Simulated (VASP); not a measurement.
Input of a VASP 6.6.1 run:

Contents of INCAR:

```
PREC     = Accurate       # precision mode
ENCUT    = 520            # plane-wave cutoff, eV
EDIFF    = 1E-6           # SCF threshold, eV
ISMEAR   = -1             # smearing method
SIGMA    = 0.15           # smearing width, eV
LREAL    = F              # projectors in reciprocal space
LASPH    = T              # aspherical terms in the spheres
NELM     = 60             # most SCF steps
ALGO     = Normal         # electronic algorithm
ISIF     = 2              # what is computed and relaxed
LWAVE    = F              # write WAVECAR
LCHARG   = F              # write CHGCAR
GGA      = PS             # functional
NBANDS   = 25             # bands
ISYM     = 0
```

KPOINTS

```
Automatic mesh
0
Gamma
  6 6 8
  0.5 0.5 0.5
```

Contents of POSCAR:

```
Ti
1.0
    4.6000000000      0.0000000000      0.0000000000
   -2.3000000000      3.9837168574      0.0000000000
    0.0000000000      0.0000000000      2.8200000000
Ti
3
Direct
    0.0000000000      0.0000000000      0.0000000000
    0.3333330000      0.6666670000      0.5000000000
    0.6666670000      0.3333330000      0.5000000000
```

Potentials or basis: VASP PAW PBE potentials, release 64 (Ti_sv).

Launch:

```bash
$ cat potpaw_PBE.64/Ti_sv/POTCAR > POTCAR
$ mpirun -np 1 vasp_std > vasp.out
```

Question: Predict the band gap on the k mesh.

Answer: Zero (bands 18 and 19 overlap by 0.15 eV).

Question: Predict the pressure.

Answer: -4.8 GPa.

Stress tensor (GPa, compression positive):
```
-5.11  0.00  0.00
 0.00 -5.11  0.00
 0.00  0.00 -4.03
```

Caveat: the cell stands under tension; the PAW data sets were made with another functional, which shifts forces and pressure a little.

Cost: a run of the PBEsol single point behind this (3 atoms in its input) needed 11 min of wall time on one MPI rank of Intel Xeon Platinum 8124M (Skylake/Cascade Lake). The host was shared with other jobs.
